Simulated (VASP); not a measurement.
# B (Cmmm) in VASP: further runs

B is run at these levels: PBE; tasks: single point, relaxation of cell and atoms.

Program: VASP 6.6.1. These are calculated values, not measurements. Logs are shortened: lines on timing, memory, paths and dates and some standing lists are left out, and cuts for length are marked.

## Step 1: The cell of the first run

It takes space group Cmmm (No. 65, orthorhombic). The conventional cell has a = 2.795 Å, b = 5.501 Å, c = 7.072 Å, α = 90.00°, β = 90.00°, γ = 90.00°. Within 2.2 Å of B (site symmetry m) lie 6 B at 1.69 to 2.11 Å. Within 2.2 Å of B (site symmetry m2m) lie 9 B at 1.68 to 2.11 Å.

The cell was generated, and may not be a known phase.

## Step 2: Single point, PBE

INCAR reads:

```
PREC     = Accurate       # precision mode
ENCUT    = 520            # plane-wave cutoff, eV
EDIFF    = 1E-7           # SCF threshold, eV
ISMEAR   = 0              # smearing method
SIGMA    = 0.1            # smearing width, eV
LREAL    = F              # projectors in reciprocal space
LASPH    = T              # aspherical terms in the spheres
NELM     = 100            # most SCF steps
ALGO     = Normal         # electronic algorithm
ISIF     = 2              # what is computed and relaxed
LWAVE    = F              # write WAVECAR
LCHARG   = F              # write CHGCAR
GGA      = PE             # functional
NBANDS   = 18             # bands
```

KPOINTS reads:

```
Automatic mesh
0
Gamma
  16 16 6
```

POSCAR reads:

```
B
1.0
    1.3973565117     -2.7507499261      0.0000000000
    1.3973565117      2.7507499261      0.0000000000
    0.0000000000      0.0000000000      7.0722465556
B
6
Direct
    0.1533757027      0.8466242973      0.7760227975
    0.8466242973      0.1533757027      0.7760227975
    0.8466242973      0.1533757027      0.2239772025
    0.1533757027      0.8466242973      0.2239772025
    0.3473147554      0.6526852446      0.0000000000
    0.6526852446      0.3473147554      0.0000000000
```

Potentials or basis: VASP PAW PBE potentials, release 64 (B).

Started as:

```console
cat potpaw_PBE.64/B/POTCAR > POTCAR
mpirun -np 1 vasp_std > vasp.out
```

OUTCAR:

```text
PREC = Accurate
   ENCUT = 520
   EDIFF = 1E-7
   ISMEAR = 0
   LREAL = F
   LASPH = T
   NELM = 100
   ISIF = 2
   GGA = PE

 ion  position               nearest neighbor table
   1  0.153  0.847  0.776-   2 1.69   2 1.76   2 1.76   5 1.91   6 2.11   6 2.11
   2  0.847  0.153  0.776-   1 1.69   1 1.76   1 1.76   6 1.91   5 2.11   5 2.11
   3  0.847  0.153  0.224-   4 1.69   4 1.76   4 1.76   6 1.91   5 2.11   5 2.11
   4  0.153  0.847  0.224-   3 1.69   3 1.76   3 1.76   5 1.91   6 2.11   6 2.11
   5  0.347  0.653  0.000-   6 1.68   6 1.76   6 1.76   1 1.91   4 1.91   3 2.11   2 2.11   3 2.11
                             2 2.11
   6  0.653  0.347  0.000-   5 1.68   5 1.76   5 1.76   2 1.91   3 1.91   4 2.11   1 2.11   4 2.11
                             1 2.11

  LATTYP: Found a base centered orthorhombic cell.
 ALAT       =     2.7947130234
 B/A-ratio  =     1.9685383816
 C/A-ratio  =     2.5305805986

  Lattice vectors:

 A1 = (   1.3973565117,  -2.7507499261,   0.0000000000)
 A2 = (   1.3973565117,   2.7507499261,   0.0000000000)
 A3 = (   0.0000000000,   0.0000000000,   7.0722465556)

Analysis of symmetry for initial positions (statically):
=====================================================================
 Subroutine PRICEL returns:
 Original cell was already a primitive cell.

 Routine SETGRP: Setting up the symmetry group for a
 base centered orthorhombic supercell.

 Subroutine GETGRP returns: Found  8 space group operations
 (whereof  8 operations were pure point group operations)
 out of a pool of  8 trial point group operations.

The static configuration has the point symmetry D_2h.

Analysis of symmetry for dynamics (positions and initial velocities):
=====================================================================
 Subroutine PRICEL returns:
 Original cell was already a primitive cell.

 Routine SETGRP: Setting up the symmetry group for a
 base centered orthorhombic supercell.

 Subroutine GETGRP returns: Found  8 space group operations
 (whereof  8 operations were pure point group operations)
 out of a pool of  8 trial point group operations.

The dynamic configuration has the point symmetry D_2h.

 Subroutine INISYM returns: Found  8 space group operations
 (whereof  8 operations are pure point group operations),
 and found     1 'primitive' translations

----------------------------------------------------------------------------------------

                                     Primitive cell

  volume of cell :      54.3683

  direct lattice vectors                    reciprocal lattice vectors
     1.397356512 -2.750749926  0.000000000     0.357818492 -0.181768613  0.000000000
     1.397356512  2.750749926  0.000000000     0.357818492  0.181768613  0.000000000
     0.000000000  0.000000000  7.072246556     0.000000000  0.000000000  0.141397785

  length of vectors
     3.085325003  3.085325003  7.072246556     0.401340133  0.401340133  0.141397785

  position of ions in fractional coordinates (direct lattice)
     0.153375703  0.846624297  0.776022797
     0.846624297  0.153375703  0.776022797
     0.846624297  0.153375703  0.223977203
     0.153375703  0.846624297  0.223977203
     0.347314755  0.652685245  0.000000000
     0.652685245  0.347314755  0.000000000

  ion indices of the primitive-cell ions
   primitive index   ion index
                 1           1
                 2           2
                 3           3
                 4           4
                 5           5
                 6           6

----------------------------------------------------------------------------------------

 KPOINTS: Automatic mesh

Automatic generation of k-mesh.
 Grid dimensions read from file:
 generate k-points for:   16   16    6

 Generating k-lattice:

  Cartesian coordinates                     Fractional coordinates (reciprocal lattice)
     0.022363656 -0.011360538  0.000000000     0.062500000  0.000000000  0.000000000
     0.022363656  0.011360538  0.000000000     0.000000000  0.062500000  0.000000000
     0.000000000  0.000000000  0.023566298     0.000000000  0.000000000  0.166666667

  Length of vectors
     0.025083758  0.025083758  0.023566298

  Shift w.r.t. Gamma in fractional coordinates (k-lattice)
     0.000000000  0.000000000  0.000000000

 Subroutine IBZKPT returns following result:
 ===========================================

 Found    292 irreducible k-points:

 Following reciprocal coordinates:
            Coordinates               Weight
  0.000000  0.000000  0.000000      1.000000
  0.062500 -0.000000  0.000000      4.000000
  0.125000 -0.000000  0.000000      4.000000
  0.187500  0.000000  0.000000      4.000000
  0.250000 -0.000000  0.000000      4.000000
  0.312500 -0.000000  0.000000      4.000000
[... 16 lines left out ...]
 -0.125000  0.062500  0.000000      4.000000
 -0.062500  0.062500  0.000000      2.000000
 [... further k-points ...]
   k-points           NKPTS =    292   k-points in BZ     NKDIM =    292   number of bands    NBANDS=     18
   number of dos      NEDOS =    301   number of ions     NIONS =      6
   total plane-waves  NPLWV =  31104
   dimension x,y,z NGX =    24 NGY =   24 NGZ =   54
   dimension x,y,z NGXF=    48 NGYF=   48 NGZF=  108
   ions per type =               6
   NGX,Y,Z   is equivalent  to a cutoff of  12.93, 12.93, 12.69 a.u.
   NGXF,Y,Z  is equivalent  to a cutoff of  25.86, 25.86, 25.39 a.u.
 SYSTEM =  unknown system
   PREC   = accura    normal or accurate (medium, high low for compatibility)
   ISTART =      0    job   : 0-new  1-cont  2-samecut
   ICHARG =      2    charge: 1-file 2-atom 10-const
   ISPIN  =      1    spin polarized calculation?
   LNONCOLLINEAR =      F non collinear calculations
   LSORBIT =      F    spin-orbit coupling
   LASPH  =      T    aspherical Exc in radial PAW
   ENCUT  =  520.0 eV  38.22 Ry    6.18 a.u.   5.74  5.74 13.15*2*pi/ulx,y,z
   NELM   =    100;   NELMIN=  2; NELMDL= -5     # of ELM steps
   EDIFF  = 0.1E-06   stopping-criterion for ELM
   LREAL  =      F    real-space projection
   EDIFFG = 0.1E-05   stopping-criterion for IOM
   NSW    =      0    number of steps for IOM
   IBRION =     -1    ionic relax: 0-MD 1-quasi-New 2-CG
   NFREE  =      0    steps in history (QN), initial steepest desc. (CG)
   ISIF   =      2    stress and relaxation
   ISYM   =      2    0-nonsym 1-usesym 2-fastsym
   POTIM  = 0.5000    time-step for ionic-motion
   TEBEG  =    0.0;   TEEND  =   0.0 temperature during run
   PSTRESS=    0.0 pullay stress
   NELECT =      18.0000    total number of electrons
   NUPDOWN=      -1.0000    fix difference up-down
   EMIN   =  10.00;   EMAX   =-10.00  energy-range for DOS
   EFERMI =   0.00;   METHOD = LEGACY
   ISMEAR =     0;   SIGMA  =   0.10  broadening in eV -4-tet -1-fermi 0-gaus
   EFERMI_NEDOS =   21; number of points for ismear=-14 and -15
   IALGO  =     38    algorithm
   IMIX   =      4    mixing-type and parameters
     AMIX     =   0.40;   BMIX     =  1.00
     AMIX_MAG =   1.60;   BMIX_MAG =  1.00
  volume/ion in A,a.u.               =       9.06        61.15
  Fermi-wavevector in a.u.,A,eV,Ry     =   1.132532  2.140175 17.451219  1.282628
  Thomas-Fermi vector in A             =   2.269233
   LORBIT       =      0    0 simple, 1 ext, 2 COOP (PROOUT), +10 PAW based schemes
   GGA     = PE    functional components
   LHFCALC =     F    Hartree Fock is set to
   AEXX    =    0.0000 exact exchange contribution
   IVDW    =     0    specifies the selected vdW correction
   LEPSILON=     F    determine dielectric tensor
   LRPA    =     F    only Hartree local field effects (RPA)
 non-spin polarized calculation
 Gauss-broadening in eV      SIGMA  =   0.10
  energy-cutoff  :      520.00
  volume of cell :       54.37
 maximum number of plane-waves:      1480
   NGX = 11   NGY = 11   NGZ = 27

 number of electron      18.0000000 magnetization

 Free energy of the ion-electron system (eV)
  ---------------------------------------------------
  ext. energy  EPLUGINS =         0.00000000
  ---------------------------------------------------
  free energy    TOTEN  =       -36.63900580 eV

  energy without entropy =      -36.63434367  energy(sigma->0) =      -36.63667473

 E-fermi :   3.5413     XC(G=0): -10.1750

 val. band max:        3.5384184368   @ k =   0.1875   0.1875   0.5000
 cond. band min:       3.5547723747   @ k =  -0.1875   0.1875   0.3333
 fundamental gap:      0.0163539380
 Fermi energy:         3.5413186556

 k-point     1 :       0.0000    0.0000    0.0000
  band No.  band energies     occupation
      1     -12.5007      2.00000
      2      -9.0864      2.00000
      3      -3.8835      2.00000
      4      -0.4333      2.00000
      5       0.2940      2.00000
      6       2.1422      2.00000
[... 10 lines left out ...]
     17      12.9255      0.00000
     18      14.1942      0.00000

 k-point     2 :       0.0625   -0.0000    0.0000
  band No.  band energies     occupation
      1     -12.4274      2.00000
      2      -9.0122      2.00000
      3      -3.8140      2.00000
      4      -0.3594      2.00000
      5       0.2142      2.00000
      6       1.6560      2.00000
[... 10 lines left out ...]
     17      12.8550      0.00000
     18      14.0067      0.00000

 k-point     3 :       0.1250   -0.0000    0.0000
  band No.  band energies     occupation
      1     -12.2074      2.00000
      2      -8.7898      2.00000
      3      -3.6064      2.00000
      4      -0.1428      2.00000
      5       0.0024      2.00000
      6       0.5008      2.00000
[... 412 lines left out ...]
 k-point    23 :      -0.1250    0.0625    0.0000
  band No.  band energies     occupation
      1     -12.3130      2.00000
      2      -8.8974      2.00000
      3      -3.7058      2.00000
      4      -0.5596      2.00000
      5      -0.2643      2.00000
      6       1.3668      2.00000
[... 10 lines left out ...]
     17      12.5338      0.00000
     18      14.1554      0.00000

 k-point    24 :      -0.0625    0.0625    0.0000
  band No.  band energies     occupation
      1     -12.4434      2.00000
      2      -9.0289      2.00000
      3      -3.8290      2.00000
      4      -0.3830      2.00000
      5      -0.1366      2.00000
      6       1.9892      2.00000
[... 10 lines left out ...]
     17      12.7762      0.00000
     18      14.0949      0.00000

 [... further k-points ...]

------------------------ aborting loop because EDIFF is reached ----------------------------------------

  FORCE on cell =-STRESS in cart. coord.  units (eV):
  Direction    XX          YY          ZZ          XY          YZ          ZX
  --------------------------------------------------------------------------------------
  -------------------------------------------------------------------------------------
  Total        0.0254744      0.0177537      0.0032072     -0.0000000      0.0000000      0.0000000
  in kB        0.7507047      0.5231825      0.0945130     -0.0000000      0.0000000      0.0000000
  external PRESSURE =       0.4561334 kB  Pullay stress =       0.0000000 kB

 VOLUME and BASIS-vectors are now :
 -----------------------------------------------------------------------------
  energy-cutoff  :      520.00
  volume of cell :       54.37
      direct lattice vectors                 reciprocal lattice vectors
     1.397356512 -2.750749926  0.000000000     0.357818492 -0.181768613  0.000000000
     1.397356512  2.750749926  0.000000000     0.357818492  0.181768613  0.000000000
     0.000000000  0.000000000  7.072246556     0.000000000  0.000000000  0.141397785

 POSITION                                       TOTAL-FORCE (eV/Angst)
 -----------------------------------------------------------------------------------
      1.39736      1.90695      5.48822         0.000000     -0.000276     -0.003465
      1.39736     -1.90695      5.48822         0.000000      0.000276     -0.003465
      1.39736     -1.90695      1.58402         0.000000      0.000276      0.003465
      1.39736      1.90695      1.58402         0.000000     -0.000276      0.003465
      1.39736      0.84000      0.00000         0.000000     -0.003725     -0.000000
      1.39736     -0.84000      0.00000         0.000000      0.003725      0.000000
 -----------------------------------------------------------------------------------
    total drift:                                0.000000     -0.000000      0.000000

  FREE ENERGIE OF THE ION-ELECTRON SYSTEM (eV)
  ---------------------------------------------------
  free  energy   TOTEN  =       -36.6390057985 eV

  energy  without entropy=      -36.6343436699  energy(sigma->0) =      -36.63667473
```

It took 2.6 min on 1 thread of Intel Xeon Platinum 8488C (Sapphire Rapids), shared host; peak memory 0.31 GiB.

What came out:

```yaml
Free_energy: -36.6390 eV
Pressure: 0.0 GPa
Largest_force: 0.004 eV/Å
Band_gap_on_the_k_mesh: zero (bands 9 and 10 overlap by 3.04 eV)
```

Forces on the atoms (eV/Å):
```
B    0.000  0.000 -0.003
B    0.000  0.000 -0.003
B    0.000  0.000  0.003
B    0.000  0.000  0.003
B    0.000 -0.004  0.000
B    0.000  0.004  0.000
```

Levels at points of the mesh, in eV from the Fermi level:
```
           k point  band 7  band 8  band 9  band 10  band 11  band 12
(0.00, 0.00, 0.00)   -0.52    0.88    2.04     2.75     2.95     4.50
(0.50, 0.00, 0.00)   -3.10   -2.96   -2.63     0.83     1.95     4.98
(0.50, 0.50, 0.00)   -3.47   -0.91   -0.30     2.40     3.19     3.20
(0.00, 0.00, 0.50)   -0.57    0.91    2.02     2.95     4.51     4.69
(0.50, 0.00, 0.50)   -3.02   -2.95   -2.43     0.24     1.42     4.93
(0.50, 0.50, 0.50)   -3.25   -1.50   -0.33     1.71     3.23     3.27
```

Caveat: this functional lacks dispersion, which binds layers or chains, so the pressure and a relaxed spacing across them are unreliable.

[end of part 1 of 2]
